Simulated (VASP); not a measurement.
# Co2Ru3 (P6_3/mmc) in VASP: single point with PBE

Aim: the single point of Co2Ru3 with PBE.

Everything below comes from runs of VASP 6.6.1. Logs are shortened: lines on timing, memory, paths and dates and some standing lists are left out, and cuts for length are marked.

## Step 1: The cell of the first run

It takes space group P6_3/mmc (No. 194, hexagonal). The conventional cell has a = 2.669 Å, b = 2.669 Å, c = 20.684 Å, α = 90.00°, β = 90.00°, γ = 120.00°. Within 3.4 Å of Co (site symmetry 3m) lie 6 Ru at 2.56 to 2.57 Å and 6 Co at 2.67 Å. Within 3.4 Å of Ru (site symmetry 3m) lie 3 Co at 2.57 Å and 9 Ru at 2.63 to 2.67 Å. Within 3.4 Å of Ru (site symmetry -6m2) lie 6 Co at 2.56 Å and 6 Ru at 2.67 Å.

## Step 2: Single point, PBE, collinear spin, ferromagnetic start

INCAR reads:

```
PREC = Accurate
ENCUT = 520
EDIFF = 1E-6
ISMEAR = 0
SIGMA = 0.1
LREAL = False
LASPH = True
NELM = 150
ALGO = Normal
ISIF = 2
LWAVE = False
LCHARG = False
ISPIN = 2
MAGMOM = 3 3 3 3 0 0 0 0 0 0
LORBIT = 11
LMAXMIX = 4
GGA = PE
NBANDS = 75
```

KPOINTS reads:

```
regular mesh
0
Gamma
  6 6 1
```

POSCAR reads:

```
Co2Ru3
1.0
    2.6685970233      0.0000000000      0.0000000000
   -1.3342985117      2.3110728147      0.0000000000
    0.0000000000      0.0000000000     20.6843191581
Co Ru
4 6
Direct
    0.3333333333      0.6666666667      0.6512212923
    0.3333333333      0.6666666667      0.8487787077
    0.6666666667      0.3333333333      0.1512212923
    0.6666666667      0.3333333333      0.3487787077
    0.3333333333      0.6666666667      0.0515321311
    0.3333333333      0.6666666667      0.2500000000
    0.3333333333      0.6666666667      0.4484678689
    0.6666666667      0.3333333333      0.7500000000
    0.6666666667      0.3333333333      0.9484678689
    0.6666666667      0.3333333333      0.5515321311
```

Potentials or basis: VASP PAW PBE potentials, release 64 (Co, Ru_pv).

Command:

```console
cat potpaw_PBE.64/Co/POTCAR potpaw_PBE.64/Ru_pv/POTCAR > POTCAR
mpirun -np 1 vasp_std > vasp.out
```

OUTCAR:

```text
PREC = Accurate
   ENCUT = 520
   EDIFF = 1E-6
   ISMEAR = 0
   LREAL = False
   LASPH = True
   NELM = 150
   ISIF = 2
   ISPIN = 2
   LORBIT = 11
   GGA = PE

 ion  position               nearest neighbor table
   1  0.333  0.667  0.651-   8 2.56   8 2.56   8 2.56  10 2.57  10 2.57  10 2.57
   2  0.333  0.667  0.849-   8 2.56   8 2.56   8 2.56   9 2.57   9 2.57   9 2.57
   3  0.667  0.333  0.151-   6 2.56   6 2.56   6 2.56   5 2.57   5 2.57   5 2.57
   4  0.667  0.333  0.349-   6 2.56   6 2.56   6 2.56   7 2.57   7 2.57   7 2.57
   5  0.333  0.667  0.052-   3 2.57   3 2.57   3 2.57   9 2.63   9 2.63   9 2.63
   6  0.333  0.667  0.250-   3 2.56   4 2.56   3 2.56   4 2.56   3 2.56   4 2.56
   7  0.333  0.667  0.448-   4 2.57   4 2.57   4 2.57  10 2.63  10 2.63  10 2.63
   8  0.667  0.333  0.750-   1 2.56   2 2.56   1 2.56   2 2.56   1 2.56   2 2.56
   9  0.667  0.333  0.948-   2 2.57   2 2.57   2 2.57   5 2.63   5 2.63   5 2.63
  10  0.667  0.333  0.552-   1 2.57   1 2.57   1 2.57   7 2.63   7 2.63   7 2.63

  LATTYP: Found a hexagonal cell.
 ALAT       =     2.6685970233
 C/A-ratio  =     7.7510088550

  Lattice vectors:

 A1 = (   2.6685970233,   0.0000000000,   0.0000000000)
 A2 = (  -1.3342985117,   2.3110728147,   0.0000000000)
 A3 = (   0.0000000000,   0.0000000000,  20.6843191581)

Analysis of symmetry for initial positions (statically):
=====================================================================
 Subroutine PRICEL returns:
 Original cell was already a primitive cell.

 Routine SETGRP: Setting up the symmetry group for a
 hexagonal supercell.

 Subroutine GETGRP returns: Found 24 space group operations
 (whereof 12 operations were pure point group operations)
 out of a pool of 24 trial point group operations.

The static configuration has the point symmetry D_3d.
 The point group associated with its full space group is D_6h.

Analysis of symmetry for dynamics (positions and initial velocities):
=====================================================================
 Subroutine PRICEL returns:
 Original cell was already a primitive cell.

 Routine SETGRP: Setting up the symmetry group for a
 hexagonal supercell.

 Subroutine GETGRP returns: Found 24 space group operations
 (whereof 12 operations were pure point group operations)
 out of a pool of 24 trial point group operations.

The dynamic configuration has the point symmetry D_3d.
 The point group associated with its full space group is D_6h.

Analysis of structural, dynamic, and magnetic symmetry:
=====================================================================
 Subroutine PRICEL returns:
 Original cell was already a primitive cell.

 Routine SETGRP: Setting up the symmetry group for a
 hexagonal supercell.

 Subroutine GETGRP returns: Found 24 space group operations
 (whereof 12 operations were pure point group operations)
 out of a pool of 24 trial point group operations.

The overall configuration has the point symmetry D_3d.
 The point group associated with its full space group is D_6h.

 Subroutine INISYM returns: Found 24 space group operations
 (whereof 12 operations are pure point group operations),
 and found     1 'primitive' translations

----------------------------------------------------------------------------------------

                                     Primitive cell

  volume of cell :     127.5669

  direct lattice vectors                    reciprocal lattice vectors
     2.668597023  0.000000000  0.000000000     0.374728740  0.216349739  0.000000000
    -1.334298512  2.311072815  0.000000000     0.000000000  0.432699478  0.000000000
     0.000000000  0.000000000 20.684319158     0.000000000  0.000000000  0.048345802

  length of vectors
     2.668597023  2.668597023 20.684319158     0.432699478  0.432699478  0.048345802

  position of ions in fractional coordinates (direct lattice)
     0.333333333  0.666666667  0.651221292
     0.333333333  0.666666667  0.848778708
     0.666666667  0.333333333  0.151221292
     0.666666667  0.333333333  0.348778708
     0.333333333  0.666666667  0.051532131
[... 62 lines left out ...]
 SYSTEM =  unknown system
   PREC   = accura    normal or accurate (medium, high low for compatibility)
   ISTART =      0    job   : 0-new  1-cont  2-samecut
   ICHARG =      2    charge: 1-file 2-atom 10-const
   ISPIN  =      2    spin polarized calculation?
   LNONCOLLINEAR =      F non collinear calculations
   LSORBIT =      F    spin-orbit coupling
   LASPH  =      T    aspherical Exc in radial PAW
   ENCUT  =  520.0 eV  38.22 Ry    6.18 a.u.   4.96  4.96 38.46*2*pi/ulx,y,z
   NELM   =    150;   NELMIN=  2; NELMDL= -5     # of ELM steps
   EDIFF  = 0.1E-05   stopping-criterion for ELM
   LREAL  =      F    real-space projection
   EDIFFG = 0.1E-04   stopping-criterion for IOM
   NSW    =      0    number of steps for IOM
   IBRION =     -1    ionic relax: 0-MD 1-quasi-New 2-CG
   NFREE  =      0    steps in history (QN), initial steepest desc. (CG)
   ISIF   =      2    stress and relaxation
   ISYM   =      2    0-nonsym 1-usesym 2-fastsym
   POTIM  = 0.5000    time-step for ionic-motion
   TEBEG  =    0.0;   TEEND  =   0.0 temperature during run
   PSTRESS=    0.0 pullay stress
   NELECT =     120.0000    total number of electrons
   NUPDOWN=      -1.0000    fix difference up-down
   EMIN   =  10.00;   EMAX   =-10.00  energy-range for DOS
   EFERMI =   0.00;   METHOD = LEGACY
   ISMEAR =     0;   SIGMA  =   0.10  broadening in eV -4-tet -1-fermi 0-gaus
   EFERMI_NEDOS =   21; number of points for ismear=-14 and -15
   IALGO  =     38    algorithm
   IMIX   =      4    mixing-type and parameters
     AMIX     =   0.40;   BMIX     =  1.00
     AMIX_MAG =   1.60;   BMIX_MAG =  1.00
  volume/ion in A,a.u.               =      12.76        86.09
  Fermi-wavevector in a.u.,A,eV,Ry     =   1.604067  3.031248 35.008231  2.573032
  Thomas-Fermi vector in A             =   2.700631
   LORBIT       =     11    0 simple, 1 ext, 2 COOP (PROOUT), +10 PAW based schemes
   GGA     = PE    functional components
   LHFCALC =     F    Hartree Fock is set to
   AEXX    =    0.0000 exact exchange contribution
   IVDW    =     0    specifies the selected vdW correction
   LEPSILON=     F    determine dielectric tensor
   LRPA    =     F    only Hartree local field effects (RPA)
 spin polarized calculation
 Gauss-broadening in eV      SIGMA  =   0.10
  energy-cutoff  :      520.00
  volume of cell :      127.57
 maximum number of plane-waves:      3513
 NGX is ok and might be reduce to    20

 number of electron     119.9999986 magnetization      10.0810727

 number of electron     119.9999983 magnetization       5.5644273

 Free energy of the ion-electron system (eV)
  ---------------------------------------------------
  ext. energy  EPLUGINS =         0.00000000
  ---------------------------------------------------
  free energy    TOTEN  =       -82.26757888 eV

  energy without entropy =      -82.22351247  energy(sigma->0) =      -82.24554567

 E-fermi :  11.6143     XC(G=0): -13.7316

 val. band max:       11.5791258249   @ k =   0.5000  -0.0000   0.0000
 cond. band min:      11.6247730334   @ k =   0.1667   0.1667   0.0000
 fundamental gap:      0.0456472085
 Fermi energy:        11.6142577584

 spin component 1

 k-point     1 :       0.0000    0.0000    0.0000
  band No.  band energies     occupation
      1     -31.8087      1.00000
      2     -31.8087      1.00000
      3     -31.3982      1.00000
      4     -31.3981      1.00000
      5     -31.1856      1.00000
      6     -31.1855      1.00000
[... 514 lines left out ...]
     71      16.8813      0.00000
     72      17.2888      0.00000
 Fermi energy:        11.6142577584

 spin component 2

 k-point     1 :       0.0000    0.0000    0.0000
  band No.  band energies     occupation
      1     -31.7748      1.00000
      2     -31.7747      1.00000
      3     -31.3244      1.00000
      4     -31.3242      1.00000
      5     -31.1523      1.00000
      6     -31.1522      1.00000
[... 514 lines left out ...]
     71      17.2610      0.00000
     72      17.5553      0.00000
 [bands above 72 left out]

------------------------ aborting loop because EDIFF is reached ----------------------------------------

  FORCE on cell =-STRESS in cart. coord.  units (eV):
  Direction    XX          YY          ZZ          XY          YZ          ZX
  --------------------------------------------------------------------------------------
  -------------------------------------------------------------------------------------
  Total        0.1275973      0.1275973     -0.2101167     -0.0000000      0.0000000      0.0000000
  in kB        1.6025592      1.6025592     -2.6389629     -0.0000000      0.0000000      0.0000000
  external PRESSURE =       0.1887185 kB  Pullay stress =       0.0000000 kB

 VOLUME and BASIS-vectors are now :
 -----------------------------------------------------------------------------
  energy-cutoff  :      520.00
  volume of cell :      127.57
      direct lattice vectors                 reciprocal lattice vectors
     2.668597023  0.000000000  0.000000000     0.374728740  0.216349739  0.000000000
    -1.334298512  2.311072815  0.000000000     0.000000000  0.432699478  0.000000000
     0.000000000  0.000000000 20.684319158     0.000000000  0.000000000  0.048345802

 POSITION                                       TOTAL-FORCE (eV/Angst)
 -----------------------------------------------------------------------------------
     -0.00000      1.54072     13.47007        -0.000000      0.000000     -0.000278
     -0.00000      1.54072     17.55641         0.000000     -0.000000      0.000278
      1.33430      0.77036      3.12791        -0.000000      0.000000     -0.000278
      1.33430      0.77036      7.21425        -0.000000     -0.000000      0.000278
     -0.00000      1.54072      1.06591         0.000000     -0.000000      0.012297
     -0.00000      1.54072      5.17108         0.000000     -0.000000      0.000000
     -0.00000      1.54072      9.27625         0.000000     -0.000000     -0.012297
      1.33430      0.77036     15.51324        -0.000000      0.000000      0.000000
      1.33430      0.77036     19.61841         0.000000     -0.000000     -0.012297
      1.33430      0.77036     11.40807         0.000000      0.000000      0.012297
 -----------------------------------------------------------------------------------
    total drift:                               -0.000000      0.000000     -0.000000

  FREE ENERGIE OF THE ION-ELECTRON SYSTEM (eV)
  ---------------------------------------------------
  free  energy   TOTEN  =       -82.2675788812 eV

  energy  without entropy=      -82.2235124682  energy(sigma->0) =      -82.24554567

 total charge

# of ion       s       p       d       tot
------------------------------------------
    1        0.462   0.489   7.241   8.192
    2        0.462   0.489   7.241   8.192
    3        0.462   0.489   7.241   8.192
    4        0.462   0.489   7.241   8.192
    5        0.414   6.318   5.954  12.686
    6        0.412   6.305   5.935  12.652
    7        0.414   6.318   5.954  12.686
    8        0.412   6.305   5.935  12.652
    9        0.414   6.318   5.954  12.686
   10        0.414   6.318   5.954  12.686
--------------------------------------------------
tot          4.330  39.836  64.649 108.816

 magnetization (x)

# of ion       s       p       d       tot
------------------------------------------
    1        0.001  -0.011   1.338   1.327
    2        0.001  -0.011   1.338   1.327
    3        0.001  -0.011   1.338   1.327
    4        0.001  -0.011   1.338   1.327
    5       -0.004  -0.004   0.055   0.047
    6       -0.004  -0.011   0.094   0.079
    7       -0.004  -0.004   0.055   0.047
    8       -0.004  -0.011   0.094   0.079
    9       -0.004  -0.004   0.055   0.047
   10       -0.004  -0.004   0.055   0.047
--------------------------------------------------
tot         -0.020  -0.084   5.758   5.654
```

Wall time 6.1 min (1 thread of Intel Xeon Platinum 8259CL at 2.50GHz (Skylake/Cascade Lake), shared host); peak memory 0.33 GiB.

Results:

- Free energy: -82.2676 eV
- Pressure: 0.0 GPa
- Largest force: 0.012 eV/Å
- Net moment: 5.56 μB per cell
- Site moments: Co +1.33; Ru +0.05, +0.08 (each value once) μB
- Valence electrons inside the program's atomic spheres: Co 8.19; Ru 12.69, 12.65 (each value once)

Forces on the atoms (eV/Å):
```
Co   0.000  0.000  0.000
Co   0.000  0.000  0.000
Co   0.000  0.000  0.000
Co   0.000  0.000  0.000
Ru   0.000  0.000  0.012
Ru   0.000  0.000  0.000
Ru   0.000  0.000 -0.012
Ru   0.000  0.000  0.000
Ru   0.000  0.000 -0.012
Ru   0.000  0.000  0.012
```

Caveat: the k points lie up to 0.45 Å⁻¹ apart.
